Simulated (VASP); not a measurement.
# FeCo3 (Pm-3m) in VASP: notebook, part 2 of 2

VASP 6.6.1. Earlier steps stand in the parts before.

## (5) Single point, PBEsol

This run uses another cell than the first one, of 11.05 Å³/atom.

File INCAR:

```
SYSTEM = FeCo3
  ALGO = Fast
  EDIFF = 1E-6
  ENCUT = 520
  GGA = PS
  ISIF = 2
  ISMEAR = 0
  LASPH = .TRUE.
  LCHARG = .FALSE.
  LREAL = .FALSE.
  LWAVE = .FALSE.
  NBANDS = 26
  NELM = 100
  PREC = Accurate
  SIGMA = 0.1
```

File KPOINTS:

```
k-points
0
G
  12 12 12
  0 0 0
```

File POSCAR:

```
FeCo3
1.0
    3.5357026200      0.0000000000      0.0000000000
    0.0000000000      3.5357026200      0.0000000000
    0.0000000000      0.0000000000      3.5357026200
Fe Co
1 3
Direct
    0.0000000000      0.0000000000      0.0000000000
    0.5000000000      0.5000000000      0.0000000000
    0.5000000000      0.0000000000      0.5000000000
    0.0000000000      0.5000000000      0.5000000000
```

Run with:

```console
$ cat potpaw_PBE.64/Fe/POTCAR potpaw_PBE.64/Co/POTCAR > POTCAR
$ mpirun -np 1 vasp_std > vasp.out
```

It took 46 s on 1 thread of Intel Xeon 6975P-C (Granite Rapids), shared host; peak memory 0.21 GiB.

Results (log left out):

```
Free energy            : -31.1830 eV
Pressure               : -25.9 GPa
Band gap on the k mesh : zero (an odd number of electrons rules out a gap without spin polarisation)
```

Levels at points of the mesh, in eV from the Fermi level:
| k point | band 14 | band 15 | band 16 | band 17 | band 18 | band 19 | band 20 | band 21 | band 22 | band 23 |
| --- | --- | --- | --- | --- | --- | --- | --- | --- | --- | --- |
| (0.00, 0.00, 0.00) | 0.45 | 0.45 | 0.45 | 0.51 | 0.51 | 0.80 | 0.80 | 0.80 | 2.74 | 2.74 |
| (0.50, 0.00, 0.00) | -0.85 | -0.67 | -0.60 | -0.60 | -0.35 | -0.16 | 0.11 | 0.46 | 0.80 | 8.37 |
| (0.50, 0.50, 0.00) | -1.07 | -1.07 | -0.65 | -0.62 | -0.61 | -0.34 | -0.34 | 1.81 | 1.81 | 2.12 |
| (0.50, 0.50, 0.50) | -0.02 | -0.02 | -0.02 | 0.25 | 0.25 | 0.25 | 0.52 | 0.52 | 0.52 | 0.52 |

Caveat: the cell stands under tension; the PAW data sets were made with another functional, which shifts forces and pressure a little; the run has no spin polarisation.

## (6) Single point, PBEsol

This run uses another cell than the first one, of 11.49 Å³/atom.

File INCAR:

```
ALGO = Normal
EDIFF = 1E-6
ENCUT = 520
GGA = PS
ISIF = 2
ISMEAR = 0
LASPH = T
LCHARG = F
LREAL = F
LWAVE = F
NBANDS = 26
NELM = 80
PREC = Accurate
SIGMA = 0.1
```

File KPOINTS:

```
k-points
0
Gamma
  12 12 12
```

File POSCAR:

```
FeCo3
1.0
    3.5822303586      0.0000000000      0.0000000000
    0.0000000000      3.5822303586      0.0000000000
    0.0000000000      0.0000000000      3.5822303586
Fe Co
1 3
Direct
    0.0000000000      0.0000000000      0.0000000000
    0.5000000000      0.5000000000      0.0000000000
    0.5000000000      0.0000000000      0.5000000000
    0.0000000000      0.5000000000      0.5000000000
```

Potentials or basis: VASP PAW PBE potentials, release 64 (Fe, Co).

Run with:

```console
$ cat potpaw_PBE.64/Fe/POTCAR potpaw_PBE.64/Co/POTCAR > POTCAR
$ mpirun -np 1 vasp_std > vasp.out
```

OUTCAR:

```text
EDIFF = 1E-6
   ENCUT = 520
   GGA = PS
   ISIF = 2
   ISMEAR = 0
   LASPH = T
   LREAL = F
   NELM = 80
   PREC = Accurate

 ion  position               nearest neighbor table
   1  0.000  0.000  0.000-   2 2.53   3 2.53   4 2.53   3 2.53   4 2.53   2 2.53   4 2.53   4 2.53
                             2 2.53   3 2.53   3 2.53   2 2.53
   2  0.500  0.500  0.000-   1 2.53   3 2.53   4 2.53   3 2.53   4 2.53   1 2.53   3 2.53   3 2.53
                             1 2.53   4 2.53   4 2.53   1 2.53
   3  0.500  0.000  0.500-   1 2.53   2 2.53   4 2.53   1 2.53   2 2.53   2 2.53   4 2.53   2 2.53
                             1 2.53   4 2.53   1 2.53   4 2.53
   4  0.000  0.500  0.500-   1 2.53   2 2.53   3 2.53   1 2.53   2 2.53   1 2.53   3 2.53   1 2.53
                             2 2.53   3 2.53   2 2.53   3 2.53

  LATTYP: Found a simple cubic cell.
 ALAT       =     3.5822303586

  Lattice vectors:

 A1 = (   3.5822303586,   0.0000000000,   0.0000000000)
[... 178 lines left out ...]
  free energy    TOTEN  =       -30.86312107 eV

  energy without entropy =      -30.81475910  energy(sigma->0) =      -30.83894008

 E-fermi :   8.1992     XC(G=0): -13.2607

 val. band max:        8.1979873241   @ k =   0.4167   0.3333   0.0833
 cond. band min:       8.2034818653   @ k =   0.5000   0.4167   0.1667
 fundamental gap:      0.0054945412
 Fermi energy:         8.1991572340

 k-point     1 :       0.0000    0.0000    0.0000
  band No.  band energies     occupation
      1      -0.2111      2.00000
      2       3.9835      2.00000
      3       3.9835      2.00000
      4       4.0523      2.00000
      5       4.6015      2.00000
      6       4.6015      2.00000
[... 685 lines left out ...]
     25      17.0793      0.00000
     26      19.3002      0.00000

 [... further k-points ...]

------------------------ aborting loop because EDIFF is reached ----------------------------------------

  FORCE on cell =-STRESS in cart. coord.  units (eV):
  Direction    XX          YY          ZZ          XY          YZ          ZX
  --------------------------------------------------------------------------------------
  -------------------------------------------------------------------------------------
  Total       -9.1014407     -9.1014407     -9.1014407     -0.0000000      0.0000000     -0.0000000
  in kB     -317.2197325   -317.2197325   -317.2197325     -0.0000000      0.0000000     -0.0000000
  external PRESSURE =    -317.2197325 kB  Pullay stress =       0.0000000 kB

 VOLUME and BASIS-vectors are now :
 -----------------------------------------------------------------------------
  energy-cutoff  :      520.00
  volume of cell :       45.97
      direct lattice vectors                 reciprocal lattice vectors
     3.582230359  0.000000000  0.000000000     0.279155693  0.000000000  0.000000000
     0.000000000  3.582230359  0.000000000     0.000000000  0.279155693  0.000000000
     0.000000000  0.000000000  3.582230359     0.000000000  0.000000000  0.279155693

 POSITION                                       TOTAL-FORCE (eV/Angst)
 -----------------------------------------------------------------------------------
      0.00000      0.00000      0.00000         0.000000      0.000000      0.000000
      1.79112      1.79112      0.00000         0.000000      0.000000      0.000000
      1.79112      0.00000      1.79112         0.000000      0.000000      0.000000
      0.00000      1.79112      1.79112         0.000000      0.000000      0.000000
 -----------------------------------------------------------------------------------
    total drift:                                0.000000      0.000000      0.000000

  FREE ENERGIE OF THE ION-ELECTRON SYSTEM (eV)
  ---------------------------------------------------
  free  energy   TOTEN  =       -30.8631210680 eV

  energy  without entropy=      -30.8147591010  energy(sigma->0) =      -30.83894008
```

stdout:

```text
POSCAR found type information on POSCAR FeCo
 POSCAR found :  2 types and       4 ions
 scaLAPACK will be used
 -----------------------------------------------------------------------------
|                                                                             |
|                                                                             |
|     You enforced a specific xc type in the INCAR file but a different       |
|     I HOPE YOU KNOW WHAT YOU ARE DOING!                                     |
|                                                                             |
 -----------------------------------------------------------------------------

 LDA part: xc-table for (Slater+PW92), standard interpolation
 POSCAR, INCAR and KPOINTS ok, starting setup
 FFT: planning ... GRIDC
 FFT: planning ... GRID_SOFT
 FFT: planning ... GRID
 WAVECAR not read
 entering main loop
```

It took 40 s on 1 thread of Intel Xeon 6975P-C (Granite Rapids), shared host; peak memory 0.22 GiB.

What came out:

```yaml
Free_energy: -30.8631 eV
Pressure: -31.7 GPa
Band_gap_on_the_k_mesh: zero (an odd number of electrons rules out a gap without spin polarisation)
```

Levels at points of the mesh, in eV from the Fermi level:
| k point | band 15 | band 16 | band 17 | band 18 | band 19 | band 20 | band 21 | band 22 |
| --- | --- | --- | --- | --- | --- | --- | --- | --- |
| (0.00, 0.00, 0.00) | 0.43 | 0.43 | 0.48 | 0.48 | 0.75 | 0.75 | 0.75 | 2.69 |
| (0.50, 0.00, 0.00) | -0.63 | -0.57 | -0.57 | -0.33 | -0.15 | 0.10 | 0.43 | 0.75 |
| (0.50, 0.50, 0.00) | -1.00 | -0.61 | -0.59 | -0.57 | -0.32 | -0.32 | 1.72 | 1.72 |
| (0.50, 0.50, 0.50) | 0.02 | 0.02 | 0.23 | 0.23 | 0.23 | 0.49 | 0.49 | 0.49 |

Caveat: the cell stands under tension; the PAW data sets were made with another functional, which shifts forces and pressure a little; the run has no spin polarisation.

## (7) The runs side by side

```tsv
cell	gap on the mesh (eV)	pressure (GPa)
a = 3.439 Å, 4 atoms	none	-8.7
a = 3.488 Å, 4 atoms	none	-18.5
a = 3.536 Å, 4 atoms	none	-25.9
a = 3.582 Å, 4 atoms	none	-31.7
```

Alike in all rows: task single point; level PBEsol; potentials or basis VASP PAW PBE potentials, release 64 (Fe, Co); no spin polarisation; k mesh 12 × 12 × 12; cutoff (eV) 520; smearing gaussian 0.1 eV.

Caveats: the cell stands under tension; the PAW data sets were made with another functional, which shifts forces and pressure a little; the run has no spin polarisation.

Absolute energies hang on the potentials; compare differences alone.
